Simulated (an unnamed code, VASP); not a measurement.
# TaN in VASP and in the unnamed code

File INCAR:

```
PREC = Accurate ; ENCUT = 700
EDIFF = 1E-6 ; ISMEAR = 0
SIGMA = 0.15 ; LREAL = F
LASPH = T ; NELM = 120
ALGO = Normal ; ISIF = 2
LWAVE = F ; LCHARG = F
GGA = PS ; NBANDS = 16
GGA_COMPAT = F
```

File KPOINTS:

```
Automatic mesh
0
Gamma
  20 20 20
```

POSCAR

```
TaN
1.0
    0.0885201397      2.2130034933      2.2130034933
    2.2130034933      0.0885201397      2.2130034933
    2.2130034933      2.2130034933      0.0885201397
Ta N
1 1
Direct
    0.5000000000      0.5000000000      0.5000000000
    0.0000000000      0.0000000000      0.0000000000
```

Input for the unnamed code:

```yaml
crystal:
  lattice:
    - [0.0885201397, 2.2130034933, 2.2130034933]
    - [2.2130034933, 0.0885201397, 2.2130034933]
    - [2.2130034933, 2.2130034933, 0.0885201397]
  atoms:
    - { symbol: Ta, position: [0.5, 0.5, 0.5] }
    - { symbol: "N", position: [0.0, 0.0, 0.0] }
basis:
  ecutwfc: 520.0
kpoints:
  mp_grid: { grid: [20, 20, 20] }
hamiltonian:
  xc: pbesol
  pseudopotentials: { kind: paw, paw: { folder: soft_1 } }
scf:
  occupations: { method: gaussian, width: 0.15 }
output:
  forces: true
  stress: true
  eigenvalues: true
```

Alike in both runs: task single point; functional PBEsol; k mesh 20 × 20 × 20; occupations gaussian, width 0.15 eV; no spin polarisation.

|  | VASP | unnamed code |
| --- | --- | --- |
| version | VASP 6.6.1 | unnamed code |
| potentials or method | VASP PAW PBE potentials, release 64 (Ta_sv_GW, N) | scalar-relativistic, plane waves, PAW |
| plane-wave cutoff (eV) | 700 | 520 |
| valence electrons in the cell | 18 | 18 |

```tsv
	VASP	unnamed code	unnamed code less VASP
gap on the k mesh at the Fermi level (eV)	none	none	-
pressure (GPa)	10.8	10.4	-0.36
traceless stress, the component that is largest in VASP (GPa)	-2.65	-2.68	-0.032
```

VASP's potentials were made for PBE, not for PBEsol, and the unnamed code warns of the same on its side. A gap of «none» marks a metal or a gap that the smearing closes. The functional is the same, so the differences come from potentials, cutoffs and numerics.

Spin-orbit coupling is off throughout.

Cost of the runs:

|  | VASP | unnamed code |
| --- | --- | --- |
| wall time | not given | 7.2 s |
| run on | 1 core | 1 thread |
| processor | Intel Xeon Platinum 8488C (Sapphire Rapids) | AMD EPYC 9R45 (Zen 5) |
| launch command | `mpirun -np 1 vasp_std > vasp.out` | `dft run input.yaml --threads 1 --pin off --max-ram 2048MiB --backend cpu --events-out ev --progress --plain --runs-dir out` |

Each time is that of a single run on a host shared with other jobs, which can slow it. A run may also have computed things that aren't shown. The unnamed code was a development build.
